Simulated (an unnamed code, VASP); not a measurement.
## One calculation of BaS, two programs

Contents of INCAR:

```
SYSTEM = BaS
PREC = Accurate ; ENCUT = 520
EDIFF = 1E-7 ; ISMEAR = 0
SIGMA = 0.01 ; LREAL = .FALSE.
LASPH = .TRUE. ; NELM = 100
ALGO = Normal ; ISIF = 2
LWAVE = .FALSE. ; LCHARG = .FALSE.
GGA = PE ; NBANDS = 24
```

Contents of KPOINTS:

```
Automatic mesh
0
G
  6 6 4
  0 0 0
```

File POSCAR:

```
BaS
1.0
    5.3274900363      0.0000000000      0.0000000000
   -2.6637450182      4.6137417099      0.0000000000
    0.0000000000      0.0000000000      6.3188407469
Ba S
2 2
Direct
    0.3333333333      0.6666666667     -0.0625004860
    0.6666666667      0.3333333333      0.4374995140
    0.3333333333      0.6666666667      0.4375004860
    0.6666666667      0.3333333333      0.9375004860
```

Input for the unnamed code:

```yaml
crystal:
  lattice:
    - [5.3274900363, 0.0, 0.0]
    - [-2.6637450182, 4.6137417099, 0.0]
    - [0.0, 0.0, 6.3188407469]
  atoms:
    - { symbol: Ba, position: [0.3333333333, 0.6666666667, -0.062500486] }
    - { symbol: Ba, position: [0.6666666667, 0.3333333333, 0.437499514] }
    - { symbol: S, position: [0.3333333333, 0.6666666667, 0.437500486] }
    - { symbol: S, position: [0.6666666667, 0.3333333333, 0.937500486] }
kpoints:
  mp_grid: { grid: [6, 6, 4] }
hamiltonian:
  xc: pbe
scf:
  occupations: { method: fixed }
  n_extra_bands: 5
output:
  forces: true
  stress: true
  eigenvalues: true
```

Alike in both runs: task single point; functional PBE; k mesh 6 × 6 × 4; no spin polarisation.

|  | VASP | unnamed code |
| --- | --- | --- |
| version | VASP 6.6.1 | unnamed code |
| potentials or method | VASP PAW PBE potentials, release 64 (Ba_sv, S) | plane waves, PAW |
| plane-wave cutoff (eV) | 520 | 420 |
| occupations | gaussian, width 0.01 eV | fixed |
| valence electrons in the cell | 32 | 32 |

|  | VASP | unnamed code | unnamed code less VASP |
| --- | --- | --- | --- |
| gap on the k mesh at the Fermi level (eV) | 2.43 | 2.53 | +0.097 |
| pressure (GPa) | 1.6 | 1.1 | -0.51 |
| traceless stress, the component that is largest in VASP (GPa) | 0.22 | 0.13 | -0.083 |

The unnamed code's warnings: structure snapped to symmetry.

Spin-orbit coupling is off throughout.

Time and hardware:

|  | unnamed code | VASP |
| --- | --- | --- |
| wall time | 2.4 s | not given |
| run on | 2 threads | 1 core |
| processor | Arm Neoverse V1 | Intel Xeon 8259CL |
| launch command | `dft run input.yaml --threads 2 --pin off --max-ram 2764MiB --backend cpu --events-out ev --progress --plain --runs-dir out` | `mpirun -np 1 vasp_std > vasp.out` |

Each time is that of a single run on a host shared with other jobs, which can slow it. A time includes anything else that the run computed. The unnamed code was a development build.
